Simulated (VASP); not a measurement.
The system is BaF2.

```
Ba F
1.0
     0.00000    3.11287    3.11287
     3.11287    0.00000    3.11287
     3.11287    3.11287    0.00000
Ba F
1 2
Direct
  0.00000 0.00000 0.00000
  0.25000 0.25000 0.25000
  0.75000 0.75000 0.75000
```

```yaml
Program: VASP 6.6.1
Task: relaxation of cell and atoms
Functional: PBE
Potentials_or_basis: VASP PAW PBE potentials, release 64 (Ba_sv, F_h)
Cutoff: 1350 eV
k_mesh: 6 × 6 × 6
Occupations: gaussian, width 0.02 eV
Spin: no spin polarisation
```

At the start: pressure 1.5 GPa; volume 20.11 Å³/atom.

Question: How do energy, volume and symmetry change on relaxing?

Answer: Over 3 steps the energy falls by 2.3 meV/atom and the volume is 20.61 Å³/atom (+2.5 %); space group Fm-3m (No. 225, to 0.1 Å) before and after.

The path:
```
step  energy change (eV)  largest force (eV/Å)  pressure (GPa)  volume (Å³)
   1              0.0000                0.0000            1.45        60.33
   2             -0.0068                0.0000           -0.08        61.93
   3             -0.0068                0.0000            0.00        61.84
```

Final structure:
```
Ba F
1.0
     0.00000    3.13875    3.13875
     3.13875    0.00000    3.13875
     3.13875    3.13875    0.00000
Ba F
1 2
Direct
  0.00000 0.00000 0.00000
  0.25000 0.25000 0.25000
  0.75000 0.75000 0.75000
```

The PBE cell relaxation behind this (3 atoms in its input) took 3.8 min of wall time on one MPI rank of Intel Xeon Platinum 8375C (Ice Lake). Command: `mpirun -np 1 vasp_std > vasp.out`. The host was shared with other jobs, which can slow a run.
